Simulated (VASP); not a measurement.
# Zr5Cu2 (Pmmm) in VASP: single point with PBEsol+D3(BJ)

Aim: the single point of Zr5Cu2 with PBEsol+D3(BJ).

Everything below comes from runs of VASP 6.6.1. Logs are shortened: lines on timing, memory, paths and dates and some standing lists are left out, and cuts for length are marked.

## (1) The cell of the first run

Symmetry: Pmmm, No. 47, orthorhombic system. Conventional cell: a = 4.312 Å, b = 4.312 Å, c = 8.623 Å, α = 90.00°, β = 90.00°, γ = 90.00°. Zr (site symmetry mmm) has 4 Zr at 3.05 Å and 4 Cu at 3.05 Å within 4.0 Å. Zr (site symmetry mm2) has 6 Zr at 3.05 Å and 4 Cu at 3.05 Å within 4.0 Å. Zr (site symmetry mmm) has 8 Zr at 3.05 Å and 4 Cu at 3.05 Å within 4.0 Å. Zr (site symmetry mmm) has 8 Zr at 3.05 Å and 4 Cu at 3.05 Å within 4.0 Å. Cu (site symmetry mm2) has 10 Zr at 3.05 Å within 4.0 Å.

## (2) Single point, PBEsol+D3(BJ)

Contents of INCAR:

```
SYSTEM = Zr5Cu2
PREC = Accurate ; ENCUT = 520
EDIFF = 1E-6 ; ISMEAR = 0
SIGMA = 0.1 ; LREAL = .False.
LASPH = .True. ; NELM = 120
ALGO = Normal ; ISIF = 2
LWAVE = .False. ; LCHARG = .False.
GGA = PS ; IVDW = 12
NBANDS = 50 ; GGA_COMPAT = .False.
```

Contents of KPOINTS:

```
Automatic mesh
0
Gamma
  1 2 2
  0 0.5 0.5
```

Contents of POSCAR:

```
Zr5Cu2
1.0
    8.6230340000      0.0000000000      0.0000000000
    0.0000000000      4.3115170000      0.0000000000
    0.0000000000      0.0000000000      4.3115170000
Zr Cu
5 2
Direct
    0.2500000580      0.0000000000      0.5000001160
    0.0000000000      0.5000001160      0.5000001160
    0.7500000580      0.5000001160      0.0000000000
    0.7500000580      0.0000000000      0.5000001160
    0.5000000000      0.5000001160      0.5000001160
    0.0000000000      0.0000000000      0.0000000000
    0.5000000000      0.0000000000      0.0000000000
```

Potentials or basis: VASP PAW PBE potentials, release 64 (Zr_sv, Cu).

Command:

```
$ cat potpaw_PBE.64/Zr_sv/POTCAR potpaw_PBE.64/Cu/POTCAR > POTCAR
$ mpirun -np 1 vasp_std > vasp.out
```

OUTCAR:

```text
SYSTEM = Zr5Cu2
   PREC = Accurate
   ENCUT = 520
   EDIFF = 1E-6
   ISMEAR = 0
   LREAL = .False.
   LASPH = .True.
   NELM = 120
   ISIF = 2
   GGA = PS
   IVDW = 12
 IVDW          = 12

 ion  position               nearest neighbor table
   1  0.250  0.000  0.500-   5 3.05   7 3.05   6 3.05   2 3.05   5 3.05   7 3.05   6 3.05   2 3.05

   2  0.000  0.500  0.500-   6 3.05   4 3.05   3 3.05   1 3.05   6 3.05   6 3.05   4 3.05   3 3.05
                             1 3.05   6 3.05
   3  0.750  0.500  0.000-   4 3.05   2 3.05   6 3.05   5 3.05   7 3.05   4 3.05   4 3.05   2 3.05
                             6 3.05   5 3.05   7 3.05   4 3.05
   4  0.750  0.000  0.500-   3 3.05   2 3.05   6 3.05   5 3.05   7 3.05   3 3.05   3 3.05   2 3.05
                             6 3.05   5 3.05   7 3.05   3 3.05
   5  0.500  0.500  0.500-   7 3.05   1 3.05   4 3.05   3 3.05   7 3.05   7 3.05   1 3.05   4 3.05
                             3 3.05   7 3.05
   6  0.000  0.000  0.000-   2 3.05   3 3.05   4 3.05   1 3.05   2 3.05   2 3.05   3 3.05   4 3.05
                             1 3.05   2 3.05
   7  0.500  0.000  0.000-   5 3.05   1 3.05   4 3.05   3 3.05   5 3.05   5 3.05   1 3.05   4 3.05
                             3 3.05   5 3.05

  LATTYP: Found a simple tetragonal cell.
 ALAT       =     4.3115170000
 C/A-ratio  =     2.0000000000

  Lattice vectors:

 A1 = (   0.0000000000,   4.3115170000,   0.0000000000)
 A2 = (   0.0000000000,   0.0000000000,   4.3115170000)
 A3 = (   8.6230340000,   0.0000000000,   0.0000000000)

Analysis of symmetry for initial positions (statically):
=====================================================================
 Subroutine PRICEL returns:
 Original cell was already a primitive cell.

 Routine SETGRP: Setting up the symmetry group for a
 simple tetragonal supercell.

 Subroutine GETGRP returns: Found  8 space group operations
 (whereof  4 operations were pure point group operations)
 out of a pool of 16 trial point group operations.

The static configuration has the point symmetry C_2v.
 The point group associated with its full space group is D_2h.

Analysis of symmetry for dynamics (positions and initial velocities):
=====================================================================
 Subroutine PRICEL returns:
 Original cell was already a primitive cell.

 Routine SETGRP: Setting up the symmetry group for a
 simple tetragonal supercell.

 Subroutine GETGRP returns: Found  8 space group operations
 (whereof  4 operations were pure point group operations)
 out of a pool of 16 trial point group operations.

The dynamic configuration has the point symmetry C_2v.
 The point group associated with its full space group is D_2h.

[... 91 lines left out ...]
   ISYM   =      2    0-nonsym 1-usesym 2-fastsym
   POTIM  = 0.5000    time-step for ionic-motion
   TEBEG  =    0.0;   TEEND  =   0.0 temperature during run
   PSTRESS=    0.0 pullay stress
   NELECT =      82.0000    total number of electrons
   NUPDOWN=      -1.0000    fix difference up-down
   EMIN   =  10.00;   EMAX   =-10.00  energy-range for DOS
   EFERMI =   0.00;   METHOD = LEGACY
   ISMEAR =     0;   SIGMA  =   0.10  broadening in eV -4-tet -1-fermi 0-gaus
   EFERMI_NEDOS =   21; number of points for ismear=-14 and -15
   IALGO  =     38    algorithm
   IMIX   =      4    mixing-type and parameters
     AMIX     =   0.40;   BMIX     =  1.00
     AMIX_MAG =   1.60;   BMIX_MAG =  1.00
  volume/ion in A,a.u.               =      22.90       154.53
  Fermi-wavevector in a.u.,A,eV,Ry     =   1.309301  2.474219 23.324031  1.714268
  Thomas-Fermi vector in A             =   2.439909
   LORBIT       =      0    0 simple, 1 ext, 2 COOP (PROOUT), +10 PAW based schemes
   GGA     = PS    functional components
   LHFCALC =     F    Hartree Fock is set to
   AEXX    =    0.0000 exact exchange contribution
   IVDW    =    12    specifies the selected vdW correction
   LEPSILON=     F    determine dielectric tensor
   LRPA    =     F    only Hartree local field effects (RPA)
 non-spin polarized calculation
 Gauss-broadening in eV      SIGMA  =   0.10
  energy-cutoff  :      520.00
  volume of cell :      160.30
 maximum number of plane-waves:      4323
   NGX = 33   NGY = 17   NGZ = 17

 number of electron      81.9999993 magnetization

 Free energy of the ion-electron system (eV)
  ---------------------------------------------------
  ext. energy  EPLUGINS =         0.00000000
  ---------------------------------------------------
  free energy    TOTEN  =       -50.55808523 eV

  energy without entropy =      -50.43488998  energy(sigma->0) =      -50.49648761

 E-fermi :   6.9008     XC(G=0): -10.7272

 val. band max:        6.8609836971   @ k =   0.0000   0.2500   0.2500
 cond. band min:       6.9539737891   @ k =   0.0000   0.2500   0.2500
 fundamental gap:      0.0929900920
 Fermi energy:         6.9007762197

 k-point     1 :       0.0000    0.2500    0.2500
  band No.  band energies     occupation
      1     -42.0330      2.00000
      2     -41.6209      2.00000
      3     -41.5315      2.00000
      4     -41.5086      2.00000
      5     -41.2989      2.00000
      6     -20.2282      2.00000
[... 42 lines left out ...]
     49       9.4967      0.00000
     50       9.5345      0.00000

------------------------ aborting loop because EDIFF is reached ----------------------------------------

 Edisp (eV)   -3.38070

 E8    (eV) :    -2.4319

  FORCE on cell =-STRESS in cart. coord.  units (eV):
  Direction    XX          YY          ZZ          XY          YZ          ZX
  --------------------------------------------------------------------------------------
  -------------------------------------------------------------------------------------
  Total     -13.15166    -6.26360   -12.77106     0.00000     0.00000     0.00000
  in kB    -131.45309   -62.60580  -127.64894     0.00000     0.00000     0.00000
  external pressure =     -107.24 kB  Pullay stress =        0.00 kB

 VOLUME and BASIS-vectors are now :
 -----------------------------------------------------------------------------
  energy-cutoff  :      520.00
  volume of cell :      160.30
      direct lattice vectors                 reciprocal lattice vectors
     8.623034000  0.000000000  0.000000000     0.115968463  0.000000000  0.000000000
     0.000000000  4.311517000  0.000000000     0.000000000  0.231936926  0.000000000
     0.000000000  0.000000000  4.311517000     0.000000000  0.000000000  0.231936926

 POSITION                                       TOTAL-FORCE (eV/Angst)
 -----------------------------------------------------------------------------------
      2.15576      0.00000      2.15576         0.000000      0.000000      0.000000
      0.00000      2.15576      2.15576         1.014968      0.000000      0.000000
      6.46728      2.15576      0.00000         0.000000      0.000000      0.000000
      6.46728      0.00000      2.15576         0.000000      0.000000      0.000000
      4.31152      2.15576      2.15576        -1.014968      0.000000      0.000000
      0.00000      0.00000      0.00000        -0.236253      0.000000      0.000000
      4.31152      0.00000      0.00000         0.236253      0.000000      0.000000
 -----------------------------------------------------------------------------------
    total drift:                               -0.002659     -0.002552     -0.003716

  FREE ENERGIE OF THE ION-ELECTRON SYSTEM (eV)
  ---------------------------------------------------
  free  energy   TOTEN  =       -53.9387817217 eV

  energy  without entropy=      -53.8155864674  energy(sigma->0) =      -53.87718409
```

Wall time 56 s (1 thread of Intel Xeon 8481C, shared host); peak memory 0.24 GiB.

What came out:

```yaml
Free_energy: -53.9388 eV
Pressure: -10.7 GPa
Largest_force: 1.015 eV/Å
Dispersion_energy_per_atom: -0.483 eV
```

Forces in eV/Å, atoms in the order of the input:
```
Zr   0.000  0.000  0.000
Zr   1.015  0.000  0.000
Zr   0.000  0.000  0.000
Zr   0.000  0.000  0.000
Zr  -1.015  0.000  0.000
Cu  -0.236  0.000  0.000
Cu   0.236  0.000  0.000
```

Stress tensor (GPa, compression positive):
```
-13.15   0.00   0.00
  0.00  -6.26   0.00
  0.00   0.00 -12.76
```

Caveat: the k points lie up to 0.73 Å⁻¹ apart; three body term missing; the PAW data sets were made with another functional, which shifts forces and pressure a little.
